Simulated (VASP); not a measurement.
# Mg16O15 (a cell with a defect) in VASP: further runs

The runs below take Mg16O15 (a cell with a defect) through single point, with LDA, r2SCAN.

All numbers are computed with VASP 6.6.1; they aren't measurements. Logs are shortened: lines on timing, memory, paths and dates and some standing lists are left out, and cuts for length are marked.

### 1 The cell of the first run

The cell holds a defect, 31 atoms: a = 7.367 Å, b = 7.367 Å, c = 7.367 Å, α = 109.47°, β = 109.47°, γ = 109.47°.

### 2 Single point, LDA

INCAR reads:

```
  PREC = Accurate
  ENCUT = 520
  EDIFF = 1E-6
  ISMEAR = -1
  SIGMA = 0.01
  LREAL = Auto
  LASPH = True
  NELM = 120
  ALGO = Normal
  ISIF = 2
  LWAVE = False
  LCHARG = True
  LELF = True
  LVHAR = True
  NBANDS = 82
  GGA_COMPAT = False
```

KPOINTS reads:

```
Automatic mesh
0
Gamma
  1 1 1
  0.25 0.25 0.25
```

POSCAR reads:

```
Mg16O15
1.0
   -4.2536075190      4.2536075190      4.2536075190
    4.2536075190     -4.2536075190      4.2536075190
    4.2536075190      4.2536075190     -4.2536075190
Mg O
16 15
Direct
   -0.0000209557     -0.0010130237     -0.0012600651
   -0.0002503989      0.2487726730      0.7483860413
    0.0000397595      0.4990041654      0.4985760605
    0.0000431386      0.7491890920      0.2485266163
    0.2500727301     -0.0008115194      0.7489859483
    0.2488313232      0.2477864362      0.4988777105
    0.2488417042      0.4991689576      0.2473441529
    0.2500629502      0.7487447896     -0.0016076827
    0.5001246262     -0.0008803018      0.4988019001
    0.5001959545      0.2480447906      0.2476986756
    0.5001733167      0.4990203449     -0.0016131163
    0.5000547375      0.7501404750      0.7496045823
    0.7499148055     -0.0010753705      0.2485869094
    0.7500826027      0.2491803304     -0.0012883208
    0.7509400923      0.4991086912      0.7494436239
    0.7512246123      0.7499251723      0.4985506540
    0.0001807998     -0.0008800819      0.4988377589
   -0.0014878934      0.2483274626      0.2479352264
   -0.0001002063      0.4990845600     -0.0016041368
    0.0019727852      0.7500674101      0.7496491833
    0.2492769567     -0.0025309790      0.2479241457
    0.2493899932      0.2485979448     -0.0025816164
    0.2491754352      0.4988881105      0.7493438059
    0.2493927651      0.7499998937      0.4986809145
    0.5001361994     -0.0009193573     -0.0011846751
    0.5000287683      0.2483510841      0.7498552564
    0.4999407292      0.7495977463      0.2476066868
    0.7508967412      0.0008498267      0.7495046571
    0.7508891831      0.2481147728      0.4985862022
    0.7511230926      0.4993144168      0.2478759857
    0.7509860242      0.7501989921      0.0005765406
```

Potentials or basis: VASP PAW LDA potentials, release 64 (Mg, O).

Started as:

```sh
$ cat potpaw_LDA.64/Mg/POTCAR potpaw_LDA.64/O/POTCAR > POTCAR
$ mpirun -np 1 vasp_std > vasp.out
```

OUTCAR:

```text
PREC = Accurate
   ENCUT = 520
   EDIFF = 1E-6
   ISMEAR = -1
   LREAL = Auto
   LASPH = True
   NELM = 120
   ISIF = 2

 ion  position               nearest neighbor table
   1  1.000  0.999  0.999-  31 2.13  21 2.13  18 2.13  20 2.13  28 2.13  22 2.13   4 3.01   5 3.01
                            15 3.01  13 3.01  12 3.01  14 3.01   2 3.01   6 3.01   7 3.01  16 3.01
   2  1.000  0.249  0.748-  28 2.12  29 2.12  23 2.12  22 2.12  17 2.13  19 2.13   6 3.00  16 3.00
                             7 3.00  15 3.00   9 3.01  13 3.01   5 3.01   8 3.01  14 3.01   3 3.01
   3  0.000  0.499  0.499-  18 2.13  30 2.13  23 2.13  29 2.13  20 2.13  24 2.13  16 3.01   8 3.01
                            10 3.01  14 3.01  15 3.01   6 3.01  12 3.01   7 3.01   2 3.01  13 3.01
   4  0.000  0.749  0.249-  31 2.12  21 2.12  30 2.12  24 2.12  19 2.13  17 2.13   6 3.00   7 3.00
                            16 3.00  15 3.00   1 3.01  13 3.01  11 3.01  14 3.01   9 3.01   8 3.01
   5  0.250  0.999  0.749-  20 2.12  26 2.12  22 2.12  24 2.12  17 2.13  25 2.13   6 3.00  10 3.00
                            16 3.00  12 3.00  11 3.01   1 3.01   8 3.01   2 3.01  14 3.01   3 3.01
   6  0.249  0.248  0.499-  17 2.12  23 2.13  26 2.13  21 2.13  18 2.13   2 3.00   4 3.00   5 3.00
                            13 3.00  11 3.00   9 3.01   3 3.01   1 3.01  15 3.02  12 3.02  10 3.02
   7  0.249  0.499  0.247-  19 2.12  22 2.13  27 2.13  24 2.13  18 2.13   8 3.00  14 3.00   4 3.00
                             2 3.00   9 3.01   3 3.01   1 3.01  11 3.01  12 3.02  16 3.02  10 3.02
   8  0.250  0.749  0.998-  23 2.12  20 2.12  27 2.12  21 2.12  19 2.13  25 2.13   7 3.00  12 3.00
                            15 3.00  10 3.00   3 3.01  11 3.01   5 3.01  13 3.01   2 3.01   4 3.01
   9  0.500  0.999  0.499-  24 2.13  28 2.13  29 2.13  21 2.13  26 2.13  27 2.13   2 3.01  12 3.01
[... 16 lines left out ...]
  18  0.999  0.248  0.248-  14 2.12  13 2.12   3 2.13   1 2.13   7 2.13   6 2.13
  19  1.000  0.499  0.998-   7 2.12  15 2.12   8 2.13  14 2.13   4 2.13   2 2.13
  20  0.002  0.750  0.750-   5 2.12   8 2.12   1 2.13   3 2.13  16 2.13  15 2.13
  21  0.249  0.997  0.248-   4 2.12   8 2.12   1 2.13   9 2.13   6 2.13  10 2.13
  22  0.249  0.249  0.997-   5 2.12   2 2.12  11 2.13   1 2.13   7 2.13  10 2.13
  23  0.249  0.499  0.749-   8 2.12   2 2.12  11 2.13   3 2.13   6 2.13  12 2.13
  24  0.249  0.750  0.499-   4 2.12   5 2.12   9 2.13   3 2.13  12 2.13   7 2.13
  25  0.500  0.999  0.999-  10 2.12  12 2.12  13 2.13   8 2.13   5 2.13  14 2.13
  26  0.500  0.248  0.750-  14 2.12   5 2.12  11 2.12   9 2.13   6 2.13  15 2.14
  27  0.500  0.750  0.248-   8 2.12  13 2.12  11 2.13   9 2.13   7 2.13  16 2.13
  28  0.751  0.001  0.750-   2 2.12  14 2.12   9 2.13   1 2.13  12 2.13  16 2.14
  29  0.751  0.248  0.499-   2 2.12  13 2.12   9 2.13   3 2.13  10 2.13  15 2.13
  30  0.751  0.499  0.248-   4 2.12  14 2.12   3 2.13  11 2.13  16 2.13  10 2.14
  31  0.751  0.750  0.001-  13 2.12   4 2.12   1 2.13  11 2.13  12 2.13  15 2.14

  LATTYP: Found a body centered cubic cell.
 ALAT       =     8.5072150380

  Lattice vectors:

 A1 = (  -4.2536075190,   4.2536075190,   4.2536075190)
 A2 = (   4.2536075190,  -4.2536075190,   4.2536075190)
 A3 = (   4.2536075190,   4.2536075190,  -4.2536075190)

Analysis of symmetry for initial positions (statically):
=====================================================================
 Subroutine PRICEL returns:
 Original cell was already a primitive cell.

 Routine SETGRP: Setting up the symmetry group for a
 body centered cubic supercell.

 Subroutine GETGRP returns: Found  1 space group operations
 (whereof  1 operations were pure point group operations)
 out of a pool of 48 trial point group operations.

The static configuration has the point symmetry C_1 .

Analysis of symmetry for dynamics (positions and initial velocities):
=====================================================================
 Subroutine PRICEL returns:
 Original cell was already a primitive cell.

 Routine SETGRP: Setting up the symmetry group for a
 body centered cubic supercell.

 Subroutine GETGRP returns: Found  1 space group operations
 (whereof  1 operations were pure point group operations)
 out of a pool of 48 trial point group operations.

The dynamic configuration has the point symmetry C_1 .

 Subroutine INISYM returns: Found  1 space group operations
 (whereof  1 operations are pure point group operations),
 and found     1 'primitive' translations

----------------------------------------------------------------------------------------

                                     Primitive cell

  volume of cell :     307.8451

  direct lattice vectors                    reciprocal lattice vectors
    -4.253607519  4.253607519  4.253607519     0.000000000  0.117547281  0.117547281
[... 75 lines left out ...]
 KPOINTS: Automatic mesh

Automatic generation of k-mesh.
 Grid dimensions read from file:
 generate k-points for:    1    1    1

 Generating k-lattice:

  Cartesian coordinates                     Fractional coordinates (reciprocal lattice)
     0.000000000  0.117547281  0.117547281     1.000000000  0.000000000  0.000000000
     0.117547281  0.000000000  0.117547281     0.000000000  1.000000000  0.000000000
     0.117547281  0.117547281  0.000000000     0.000000000  0.000000000  1.000000000

  Length of vectors
     0.166236960  0.166236960  0.166236960

  Shift w.r.t. Gamma in fractional coordinates (k-lattice)
     0.250000000  0.250000000  0.250000000

 Subroutine IBZKPT returns following result:
 ===========================================

 Found      1 irreducible k-points:

 Following reciprocal coordinates:
            Coordinates               Weight
  0.250000  0.250000  0.250000      2.000000
   k-points           NKPTS =      1   k-points in BZ     NKDIM =      1   number of bands    NBANDS=     82
   number of dos      NEDOS =    301   number of ions     NIONS =     31
   total plane-waves  NPLWV = 175616
   dimension x,y,z NGX =    56 NGY =   56 NGZ =   56
   dimension x,y,z NGXF=   112 NGYF=  112 NGZF=  112
   ions per type =              16  15
   NGX,Y,Z   is equivalent  to a cutoff of  12.64, 12.64, 12.64 a.u.
   NGXF,Y,Z  is equivalent  to a cutoff of  25.27, 25.27, 25.27 a.u.
 SYSTEM =  unknown system
   PREC   = accura    normal or accurate (medium, high low for compatibility)
   ISTART =      0    job   : 0-new  1-cont  2-samecut
   ICHARG =      2    charge: 1-file 2-atom 10-const
   ISPIN  =      1    spin polarized calculation?
   LNONCOLLINEAR =      F non collinear calculations
   LSORBIT =      F    spin-orbit coupling
   LASPH  =      T    aspherical Exc in radial PAW
   ENCUT  =  520.0 eV  38.22 Ry    6.18 a.u.  13.70 13.70 13.70*2*pi/ulx,y,z
   NELM   =    120;   NELMIN=  2; NELMDL= -5     # of ELM steps
   EDIFF  = 0.1E-05   stopping-criterion for ELM
   LREAL  =      T    real-space projection
   EDIFFG = 0.1E-04   stopping-criterion for IOM
   NSW    =      0    number of steps for IOM
   IBRION =     -1    ionic relax: 0-MD 1-quasi-New 2-CG
   NFREE  =      0    steps in history (QN), initial steepest desc. (CG)
   ISIF   =      2    stress and relaxation
   ISYM   =      2    0-nonsym 1-usesym 2-fastsym
   POTIM  = 0.5000    time-step for ionic-motion
   TEBEG  =    0.0;   TEEND  =   0.0 temperature during run
   PSTRESS=    0.0 pullay stress
   NELECT =     122.0000    total number of electrons
   NUPDOWN=      -1.0000    fix difference up-down
   EMIN   =  10.00;   EMAX   =-10.00  energy-range for DOS
   EFERMI =   0.00;   METHOD = LEGACY
   ISMEAR =    -1;   SIGMA  =   0.01  broadening in eV -4-tet -1-fermi 0-gaus
   EFERMI_NEDOS =   21; number of points for ismear=-14 and -15
   IALGO  =     38    algorithm
   IMIX   =      4    mixing-type and parameters
     AMIX     =   0.40;   BMIX     =  1.00
     AMIX_MAG =   1.60;   BMIX_MAG =  1.00
  volume/ion in A,a.u.               =       9.93        67.01
  Fermi-wavevector in a.u.,A,eV,Ry     =   1.202497  2.272390 19.674014  1.445999
  Thomas-Fermi vector in A             =   2.338277
   LORBIT       =      0    0 simple, 1 ext, 2 COOP (PROOUT), +10 PAW based schemes
   GGA     = CA    functional components
   LHFCALC =     F    Hartree Fock is set to
   AEXX    =    0.0000 exact exchange contribution
   IVDW    =     0    specifies the selected vdW correction
   LEPSILON=     F    determine dielectric tensor
   LRPA    =     F    only Hartree local field effects (RPA)
 non-spin polarized calculation
  energy-cutoff  :      520.00
  volume of cell :      307.85
 maximum number of plane-waves:      8280
 NGX is ok and might be reduce to    54

 number of electron     122.0000032 magnetization

 Free energy of the ion-electron system (eV)
  ---------------------------------------------------
  ext. energy  EPLUGINS =         0.00000000
  ---------------------------------------------------
  free energy    TOTEN  =      -201.44332138 eV

  energy without entropy =     -201.44332138  energy(sigma->0) =     -201.44332138

 E-fermi :   5.2738     XC(G=0): -11.3144

 val. band max:        5.0157511415   @ k =   0.2500   0.2500   0.2500
 cond. band min:       8.6073105763   @ k =   0.2500   0.2500   0.2500
 fundamental gap:      3.5915594348
 Fermi energy:         5.2737543531

 k-point     1 :       0.2500    0.2500    0.2500
  band No.  band energies     occupation
      1     -13.7972      2.00000
      2     -13.7956      2.00000
      3     -13.7946      2.00000
      4     -13.5865      2.00000
      5     -12.9959      2.00000
      6     -12.9931      2.00000
[... 65 lines left out ...]
     72      11.8246      0.00000
     73      11.8269      0.00000
 [bands above 73 left out]

------------------------ aborting loop because EDIFF is reached ----------------------------------------

  FORCE on cell =-STRESS in cart. coord.  units (eV):
  Direction    XX          YY          ZZ          XY          YZ          ZX
  --------------------------------------------------------------------------------------
  -------------------------------------------------------------------------------------
  Total      -19.8044745    -19.7808161    -19.7703177     -0.0091147      0.0016376      0.0048523
  in kB     -103.0722294   -102.9490991   -102.8944605     -0.0474374      0.0085229      0.0252535
  external PRESSURE =    -102.9719297 kB  Pullay stress =       0.0000000 kB

 VOLUME and BASIS-vectors are now :
 -----------------------------------------------------------------------------
  energy-cutoff  :      520.00
  volume of cell :      307.85
      direct lattice vectors                 reciprocal lattice vectors
    -4.253607519  4.253607519  4.253607519     0.000000000  0.117547281  0.117547281
     4.253607519 -4.253607519  4.253607519     0.117547281  0.000000000  0.117547281
     4.253607519  4.253607519 -4.253607519     0.117547281  0.117547281  0.000000000

 POSITION                                       TOTAL-FORCE (eV/Angst)
 -----------------------------------------------------------------------------------
      4.24403      4.25247      4.25457         0.004317      0.002441      0.015297
     -0.01102      6.37770      2.12738         0.009758      0.011907      0.008191
      4.24315     -0.00165      0.00199        -0.005525      0.003443      0.009535
      4.24371     -2.12944      2.12981        -0.003841      0.012438      0.000165
      6.37234     -0.00055      2.12797        -0.011012     -0.000133      0.003974
      2.11759      2.12647     -0.00961        -0.007667     -0.011117     -0.177473
[... 23 lines left out ...]
     -0.01673      2.12546      4.26450        -0.008590      0.006433     -0.004999
     -0.00090      0.00580      6.38300        -0.008483     -0.002902     -0.002712
 -----------------------------------------------------------------------------------
    total drift:                               -0.012581     -0.004116      0.003149

  FREE ENERGIE OF THE ION-ELECTRON SYSTEM (eV)
  ---------------------------------------------------
  free  energy   TOTEN  =      -201.4433213778 eV

  energy  without entropy=     -201.4433213778  energy(sigma->0) =     -201.44332138
```

Wall time 2.8 min (1 thread of Intel Xeon 8259CL, shared host); peak memory 0.32 GiB.

What came out:

```
Free energy            : -201.4433 eV
Pressure               : -10.3 GPa
Largest force          : 0.206 eV/Å
Band gap on the k mesh : 3.59 eV
```

Forces in eV/Å, atoms in the order of the input:
```
Mg   0.004  0.002  0.015
Mg   0.010  0.012  0.008
Mg  -0.006  0.003  0.010
Mg  -0.004  0.012  0.000
Mg  -0.011  0.000  0.004
Mg  -0.008 -0.011 -0.177
Mg  -0.007 -0.181 -0.004
Mg   0.016  0.000  0.000
Mg  -0.009 -0.008 -0.004
Mg  -0.190 -0.010 -0.008
Mg   0.017  0.004 -0.014
Mg   0.194  0.000  0.000
Mg   0.000 -0.001  0.005
Mg  -0.005  0.004  0.001
Mg   0.001  0.206 -0.001
Mg   0.008 -0.009  0.194
O    0.004 -0.006 -0.006
O    0.003 -0.010 -0.008
O    0.006  0.006 -0.004
O   -0.002 -0.002 -0.002
O   -0.007  0.003 -0.008
O   -0.026 -0.011 -0.007
O    0.014 -0.001  0.001
O    0.010 -0.004 -0.007
O    0.002 -0.007  0.003
O   -0.013 -0.001  0.005
O    0.015 -0.002  0.015
O    0.001  0.003 -0.001
O   -0.001  0.002 -0.001
O   -0.009  0.006 -0.005
O   -0.008 -0.003 -0.003
```

Caveat: the k points lie up to 1.04 Å⁻¹ apart.

(Continued in part 2 of 2.)
